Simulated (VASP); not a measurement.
Here is a VASP 6.6.1 calculation.

File INCAR:

```
PREC     = Accurate       # precision mode
ENCUT    = 520            # plane-wave cutoff, eV
EDIFF    = 1E-6           # SCF threshold, eV
ISMEAR   = -1             # smearing method
SIGMA    = 0.05           # smearing width, eV
LREAL    = F              # projectors in reciprocal space
LASPH    = T              # aspherical terms in the spheres
NELM     = 80             # most SCF steps
ALGO     = Normal         # electronic algorithm
ISIF     = 2              # what is computed and relaxed
LWAVE    = F              # write WAVECAR
LCHARG   = F              # write CHGCAR
GGA      = PE             # functional
NBANDS   = 10             # bands
```

The input KPOINTS:

```
Automatic mesh
0
Gamma
  5 5 5
```

File POSCAR:

```
Rb
1.0
   -2.9018470000      2.8693060000      2.7765070000
    2.9545430000     -2.8932210000      2.8593930000
    2.9098850000      2.9012590000     -2.8023810000
Rb
1
Direct
   -0.0056280000      0.0025700000     -0.0038240000
```

Potentials or basis: VASP PAW PBE potentials, release 64 (Rb_sv).

Run with:

```bash
$ cat potpaw_PBE.64/Rb_sv/POTCAR > POTCAR
$ mpirun -np 1 vasp_std > vasp.out
```

Task: Predict the band gap on the k mesh.

Result: Zero (an odd number of electrons rules out a gap without spin polarisation).

Task: Predict the pressure.

Result: -0.1 GPa.

Stress tensor (GPa, compression positive):
```
-0.04 -0.01 -0.04
-0.01 -0.13  0.02
-0.04  0.02 -0.21
```

Time and hardware: the PBE single point behind this needed 31 s of wall time on one MPI rank of Intel Xeon Platinum 8559C (Emerald Rapids). The host was shared, so the time is rough.
